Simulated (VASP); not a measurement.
# Zr2O3 (Pn-3m) in VASP: a series of runs

Runs on Zr2O3. Level: PBE. Tasks: single point.

Program: VASP 6.6.1. These are calculated values, not measurements. Logs are shortened: lines on timing, memory, paths and dates and some standing lists are left out, and cuts for length are marked.

## (1) The cell of the first run

The structure is cubic, space group Pn-3m (No. 224). Conventional cell: a = 5.035 Å, b = 5.035 Å, c = 5.035 Å, α = 90.00°, β = 90.00°, γ = 90.00°. Zr (site symmetry -3m) has 6 O at 2.18 Å within 2.9 Å. Within 2.9 Å of O (site symmetry -42m) lie 4 Zr at 2.18 Å and 4 O at 2.52 Å.

## (2) Single point, PBE

INCAR reads:

```
SYSTEM = Zr2O3
  PREC = Accurate
  ENCUT = 520
  EDIFF = 1E-6
  ISMEAR = -1
  SIGMA = 0.06122561905347299
  LREAL = .FALSE.
  LASPH = .TRUE.
  NELM = 100
  ALGO = Normal
  ISIF = 2
  LWAVE = .FALSE.
  LCHARG = .FALSE.
  GGA = PE
  NBANDS = 53
```

KPOINTS reads:

```
regular mesh
0
G
  11 11 11
  0 0 0
```

POSCAR reads:

```
Zr2O3
1.0
    5.0354040727      0.0000000000      0.0000000000
    0.0000000000      5.0354040727      0.0000000000
    0.0000000000      0.0000000000      5.0354040727
Zr O
4 6
Direct
    0.2500000000      0.2500000000      0.2500000000
    0.7500000000      0.7500000000      0.2500000000
    0.7500000000      0.2500000000      0.7500000000
    0.2500000000      0.7500000000      0.7500000000
    0.5000000000      0.0000000000      0.0000000000
    0.0000000000      0.5000000000      0.0000000000
    0.0000000000      0.0000000000      0.5000000000
    0.5000000000      0.5000000000      0.0000000000
    0.5000000000      0.0000000000      0.5000000000
    0.0000000000      0.5000000000      0.5000000000
```

Potentials or basis: VASP PAW PBE potentials, release 64 (Zr_sv, O).

Command:

```
> cat potpaw_PBE.64/Zr_sv/POTCAR potpaw_PBE.64/O/POTCAR > POTCAR
> mpirun -np 1 vasp_std > vasp.out
```

OUTCAR:

```text
SYSTEM = Zr2O3
   PREC = Accurate
   ENCUT = 520
   EDIFF = 1E-6
   ISMEAR = -1
   LREAL = .FALSE.
   LASPH = .TRUE.
   NELM = 100
   ISIF = 2
   GGA = PE

 ion  position               nearest neighbor table
   1  0.250  0.250  0.250-   5 2.18   6 2.18   7 2.18   8 2.18   9 2.18  10 2.18   2 3.56   3 3.56
                             4 3.56   3 3.56   4 3.56   2 3.56   4 3.56   4 3.56   2 3.56   3 3.56
   2  0.750  0.750  0.250-   5 2.18   6 2.18   7 2.18   8 2.18   9 2.18  10 2.18   1 3.56   3 3.56
                             4 3.56   3 3.56   4 3.56   1 3.56   3 3.56   3 3.56   1 3.56   4 3.56
   3  0.750  0.250  0.750-   5 2.18   6 2.18   7 2.18   8 2.18   9 2.18  10 2.18   1 3.56   2 3.56
                             4 3.56   1 3.56   2 3.56   2 3.56   4 3.56   2 3.56   1 3.56   4 3.56
   4  0.250  0.750  0.750-   5 2.18   6 2.18   7 2.18   8 2.18   9 2.18  10 2.18   1 3.56   2 3.56
                             3 3.56   1 3.56   2 3.56   1 3.56   3 3.56   1 3.56   2 3.56   3 3.56
   5  0.500  0.000  0.000-   1 2.18   2 2.18   3 2.18   4 2.18
   6  0.000  0.500  0.000-   1 2.18   2 2.18   3 2.18   4 2.18
   7  0.000  0.000  0.500-   1 2.18   2 2.18   3 2.18   4 2.18
   8  0.500  0.500  0.000-   1 2.18   2 2.18   3 2.18   4 2.18
   9  0.500  0.000  0.500-   1 2.18   2 2.18   3 2.18   4 2.18
  10  0.000  0.500  0.500-   1 2.18   2 2.18   3 2.18   4 2.18

  LATTYP: Found a simple cubic cell.
 ALAT       =     5.0354040727

  Lattice vectors:

 A1 = (   5.0354040727,   0.0000000000,   0.0000000000)
 A2 = (   0.0000000000,   5.0354040727,   0.0000000000)
 A3 = (   0.0000000000,   0.0000000000,   5.0354040727)

Analysis of symmetry for initial positions (statically):
=====================================================================
 Subroutine PRICEL returns:
 Original cell was already a primitive cell.

 Routine SETGRP: Setting up the symmetry group for a
 simple cubic supercell.

 Subroutine GETGRP returns: Found 48 space group operations
 (whereof 24 operations were pure point group operations)
 out of a pool of 48 trial point group operations.

The static configuration has the point symmetry T_d .
 The point group associated with its full space group is O_h .

Analysis of symmetry for dynamics (positions and initial velocities):
=====================================================================
 Subroutine PRICEL returns:
 Original cell was already a primitive cell.

 Routine SETGRP: Setting up the symmetry group for a
 simple cubic supercell.

 Subroutine GETGRP returns: Found 48 space group operations
 (whereof 24 operations were pure point group operations)
 out of a pool of 48 trial point group operations.

The dynamic configuration has the point symmetry T_d .
 The point group associated with its full space group is O_h .

 Subroutine INISYM returns: Found 48 space group operations
 (whereof 24 operations are pure point group operations),
 and found     1 'primitive' translations

----------------------------------------------------------------------------------------

                                     Primitive cell

  volume of cell :     127.6742

  direct lattice vectors                    reciprocal lattice vectors
     5.035404073  0.000000000  0.000000000     0.198593794  0.000000000  0.000000000
     0.000000000  5.035404073  0.000000000     0.000000000  0.198593794  0.000000000
     0.000000000  0.000000000  5.035404073     0.000000000  0.000000000  0.198593794

  length of vectors
     5.035404073  5.035404073  5.035404073     0.198593794  0.198593794  0.198593794

  position of ions in fractional coordinates (direct lattice)
     0.250000000  0.250000000  0.250000000
     0.750000000  0.750000000  0.250000000
     0.750000000  0.250000000  0.750000000
     0.250000000  0.750000000  0.750000000
     0.500000000  0.000000000  0.000000000
     0.000000000  0.500000000  0.000000000
     0.000000000  0.000000000  0.500000000
     0.500000000  0.500000000  0.000000000
     0.500000000  0.000000000  0.500000000
     0.000000000  0.500000000  0.500000000

  ion indices of the primitive-cell ions
   primitive index   ion index
                 1           1
                 2           2
                 3           3
                 4           4
                 5           5
                 6           6
                 7           7
                 8           8
                 9           9
                10          10

----------------------------------------------------------------------------------------

 KPOINTS: regular mesh

Automatic generation of k-mesh.
 Grid dimensions read from file:
 generate k-points for:   11   11   11

 Generating k-lattice:

  Cartesian coordinates                     Fractional coordinates (reciprocal lattice)
     0.018053981  0.000000000  0.000000000     0.090909091  0.000000000  0.000000000
     0.000000000  0.018053981  0.000000000     0.000000000  0.090909091  0.000000000
     0.000000000  0.000000000  0.018053981     0.000000000  0.000000000  0.090909091

  Length of vectors
     0.018053981  0.018053981  0.018053981

  Shift w.r.t. Gamma in fractional coordinates (k-lattice)
     0.000000000  0.000000000  0.000000000

 Subroutine IBZKPT returns following result:
 ===========================================

 Found     56 irreducible k-points:

 Following reciprocal coordinates:
            Coordinates               Weight
  0.000000  0.000000  0.000000      1.000000
  0.090909  0.000000  0.000000      6.000000
  0.181818  0.000000  0.000000      6.000000
  0.272727  0.000000  0.000000      6.000000
  0.363636  0.000000  0.000000      6.000000
  0.454545  0.000000  0.000000      6.000000
[... 16 lines left out ...]
  0.181818  0.090909  0.090909     24.000000
  0.272727  0.090909  0.090909     24.000000
 [... further k-points ...]
   k-points           NKPTS =     56   k-points in BZ     NKDIM =     56   number of bands    NBANDS=     53
   number of dos      NEDOS =    301   number of ions     NIONS =     10
   total plane-waves  NPLWV =  64000
   dimension x,y,z NGX =    40 NGY =   40 NGZ =   40
   dimension x,y,z NGXF=    80 NGYF=   80 NGZF=   80
   ions per type =               4   6
   NGX,Y,Z   is equivalent  to a cutoff of  13.21, 13.21, 13.21 a.u.
   NGXF,Y,Z  is equivalent  to a cutoff of  26.41, 26.41, 26.41 a.u.
 SYSTEM =  Zr2O3
   PREC   = accura    normal or accurate (medium, high low for compatibility)
   ISTART =      0    job   : 0-new  1-cont  2-samecut
   ICHARG =      2    charge: 1-file 2-atom 10-const
   ISPIN  =      1    spin polarized calculation?
   LNONCOLLINEAR =      F non collinear calculations
   LSORBIT =      F    spin-orbit coupling
   LASPH  =      T    aspherical Exc in radial PAW
   ENCUT  =  520.0 eV  38.22 Ry    6.18 a.u.   9.36  9.36  9.36*2*pi/ulx,y,z
   NELM   =    100;   NELMIN=  2; NELMDL= -5     # of ELM steps
   EDIFF  = 0.1E-05   stopping-criterion for ELM
   LREAL  =      F    real-space projection
   EDIFFG = 0.1E-04   stopping-criterion for IOM
   NSW    =      0    number of steps for IOM
   IBRION =     -1    ionic relax: 0-MD 1-quasi-New 2-CG
   NFREE  =      0    steps in history (QN), initial steepest desc. (CG)
   ISIF   =      2    stress and relaxation
   ISYM   =      2    0-nonsym 1-usesym 2-fastsym
   POTIM  = 0.5000    time-step for ionic-motion
   TEBEG  =    0.0;   TEEND  =   0.0 temperature during run
   PSTRESS=    0.0 pullay stress
   NELECT =      84.0000    total number of electrons
   NUPDOWN=      -1.0000    fix difference up-down
   EMIN   =  10.00;   EMAX   =-10.00  energy-range for DOS
   EFERMI =   0.00;   METHOD = LEGACY
   ISMEAR =    -1;   SIGMA  =   0.06  broadening in eV -4-tet -1-fermi 0-gaus
   EFERMI_NEDOS =   21; number of points for ismear=-14 and -15
   IALGO  =     38    algorithm
   IMIX   =      4    mixing-type and parameters
     AMIX     =   0.40;   BMIX     =  1.00
     AMIX_MAG =   1.60;   BMIX_MAG =  1.00
  volume/ion in A,a.u.               =      12.77        86.16
  Fermi-wavevector in a.u.,A,eV,Ry     =   1.423859  2.690703 27.584097  2.027374
  Thomas-Fermi vector in A             =   2.544412
   LORBIT       =      0    0 simple, 1 ext, 2 COOP (PROOUT), +10 PAW based schemes
   GGA     = PE    functional components
   LHFCALC =     F    Hartree Fock is set to
   AEXX    =    0.0000 exact exchange contribution
   IVDW    =     0    specifies the selected vdW correction
   LEPSILON=     F    determine dielectric tensor
   LRPA    =     F    only Hartree local field effects (RPA)
 non-spin polarized calculation
  energy-cutoff  :      520.00
  volume of cell :      127.67
 maximum number of plane-waves:      3462
 NGX is ok and might be reduce to    40
   NGX = 19   NGY = 19   NGZ = 19

 number of electron      84.0000023 magnetization

 Free energy of the ion-electron system (eV)
  ---------------------------------------------------
  ext. energy  EPLUGINS =         0.00000000
  ---------------------------------------------------
  free energy    TOTEN  =       -93.53832863 eV

  energy without entropy =      -93.52357351  energy(sigma->0) =      -93.53095107

 E-fermi :   9.8056     XC(G=0): -11.3982

 val. band max:        9.7959109945   @ k =   0.0909   0.0909   0.0909
 cond. band min:       9.8116954702   @ k =   0.4545   0.3636   0.3636
 fundamental gap:      0.0157844757
 Fermi energy:         9.8055973366

 k-point     1 :       0.0000    0.0000    0.0000
  band No.  band energies     occupation
      1     -40.9388      2.00000
      2     -40.8702      2.00000
      3     -40.8702      2.00000
      4     -40.8702      2.00000
      5     -19.7158      2.00000
      6     -19.7158      2.00000
[... 45 lines left out ...]
     52      12.6883      0.00000
     53      12.6924      0.00000
[... 1286 lines left out ...]
     52      12.4638      0.00000
     53      13.3218      0.00000

 [... further k-points ...]

------------------------ aborting loop because EDIFF is reached ----------------------------------------

  FORCE on cell =-STRESS in cart. coord.  units (eV):
  Direction    XX          YY          ZZ          XY          YZ          ZX
  --------------------------------------------------------------------------------------
  -------------------------------------------------------------------------------------
  Total        3.5187075      3.5187075      3.5187075      0.0000000      0.0000000     -0.0000000
  in kB       44.1561058     44.1561058     44.1561058      0.0000000      0.0000000     -0.0000000
  external PRESSURE =      44.1561058 kB  Pullay stress =       0.0000000 kB

 VOLUME and BASIS-vectors are now :
 -----------------------------------------------------------------------------
  energy-cutoff  :      520.00
  volume of cell :      127.67
      direct lattice vectors                 reciprocal lattice vectors
     5.035404073  0.000000000  0.000000000     0.198593794  0.000000000  0.000000000
     0.000000000  5.035404073  0.000000000     0.000000000  0.198593794  0.000000000
     0.000000000  0.000000000  5.035404073     0.000000000  0.000000000  0.198593794

 POSITION                                       TOTAL-FORCE (eV/Angst)
 -----------------------------------------------------------------------------------
      1.25885      1.25885      1.25885         0.000000     -0.000000     -0.000000
      3.77655      3.77655      1.25885        -0.000000      0.000000      0.000000
      3.77655      1.25885      3.77655         0.000000      0.000000      0.000000
      1.25885      3.77655      3.77655        -0.000000     -0.000000     -0.000000
      2.51770      0.00000      0.00000        -0.000000      0.000000     -0.000000
      0.00000      2.51770      0.00000        -0.000000      0.000000     -0.000000
      0.00000      0.00000      2.51770        -0.000000     -0.000000     -0.000000
      2.51770      2.51770      0.00000         0.000000      0.000000     -0.000000
      2.51770      0.00000      2.51770        -0.000000      0.000000      0.000000
      0.00000      2.51770      2.51770        -0.000000      0.000000      0.000000
 -----------------------------------------------------------------------------------
    total drift:                               -0.000000      0.000000     -0.000000

  FREE ENERGIE OF THE ION-ELECTRON SYSTEM (eV)
  ---------------------------------------------------
  free  energy   TOTEN  =       -93.5383286267 eV

  energy  without entropy=      -93.5235735146  energy(sigma->0) =      -93.53095107
```

It took 5.7 min on 1 thread of Oxide Virtual Turin-like, shared host; peak memory 0.38 GiB.

What came out:

```yaml
Free_energy: -93.5383 eV
Pressure: 4.4 GPa
Band_gap_on_the_k_mesh: zero (bands 42 and 43 overlap by 0.42 eV)
```

Caveat: the cell stands under pressure.

(Part 1 of 2 ends here.)
